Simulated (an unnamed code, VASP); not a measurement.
# One calculation of AlNi, two programs

The input INCAR:

```
SYSTEM = AlNi
PREC = Accurate ; ENCUT = 520
EDIFF = 1E-6 ; ISMEAR = 0
SIGMA = 0.15 ; LREAL = .False.
LASPH = .True. ; NELM = 60
ALGO = Fast ; ISIF = 2
LWAVE = .False. ; LCHARG = .False.
GGA = PE ; NBANDS = 14
```

KPOINTS

```
Automatic mesh
0
Gamma
  16 16 16
  0 0 0
```

The input POSCAR:

```
AlNi
1.0
    2.8927237805      0.0000000000      0.0000000000
    0.0000000000      2.8927237805      0.0000000000
    0.0000000000      0.0000000000      2.8927237805
Al Ni
1 1
Direct
   -0.0345694949     -0.0138277980      0.0000000000
    0.5158917043      0.5063566817      0.5000000000
```

Input for the unnamed code:

```yaml
crystal:
  lattice:
    - [2.8927237805, 0.0, 0.0]
    - [0.0, 2.8927237805, 0.0]
    - [0.0, 0.0, 2.8927237805]
  atoms:
    - { symbol: Al, position: [-0.0345694949, -0.013827798, 0.0] }
    - { symbol: Ni, position: [0.5158917043, 0.5063566817, 0.5] }
basis:
  ecutwfc: 520.0
kpoints:
  mp_grid: { grid: [16, 16, 16] }
hamiltonian:
  xc: pbe
  pseudopotentials: { kind: paw, paw: { folder: soft_1 } }
scf:
  occupations: { method: gaussian, width: 0.15 }
output:
  forces: true
  stress: true
  eigenvalues: true
```

Change from the starting cell: mode 4 frozen in at -0.100 Å and mode 5 at -0.040 Å (largest displacements).

Alike in both runs: task single point; functional PBE; k mesh 16 × 16 × 16; occupations gaussian, width 0.15 eV; no spin polarisation.

|  | VASP | unnamed code |
| --- | --- | --- |
| version | VASP 6.6.1 | unnamed code |
| potentials or method | VASP PAW PBE potentials, release 64 (Al, Ni) | scalar-relativistic, plane waves, PAW |
| plane-wave cutoff (eV) | 520 | 520 |
| valence electrons in the cell | 13 | 21 |

VASP gave:

```
gap on the k mesh at the Fermi level (eV)                     : none
pressure (GPa)                                                : 1.5
traceless stress, the component that is largest in VASP (GPa) : 1.18
rms of the force components (eV/Å)                            : 0.528
```

**Question.** Which values does the unnamed code return?

**Answer.** gap on the k mesh at the Fermi level (eV): none; pressure (GPa): 1.6; traceless stress, the component that is largest in VASP (GPa): 1.17; rms of the force components (eV/Å): 0.524.

Atom by atom the forces differ by 0.003 eV/Å (rms over components). A gap of «none» marks a metal or a gap that the smearing closes. VASP's potentials hold 13 valence electrons a cell and the unnamed code's 21, so a difference there can come from the potentials and not from the codes.

Run times:

- unnamed code: 48 s of wall time on 2 threads of an Arm Neoverse N1, started by `dft run input.yaml --threads 2 --pin off --max-ram 4096MiB --backend cpu --events-out ev --progress --plain --runs-dir out`.

Each time is that of a single run on a host shared with other jobs, which can slow it. A time includes anything else that the run computed. The unnamed code was a development build. These times show the scale of the cost.
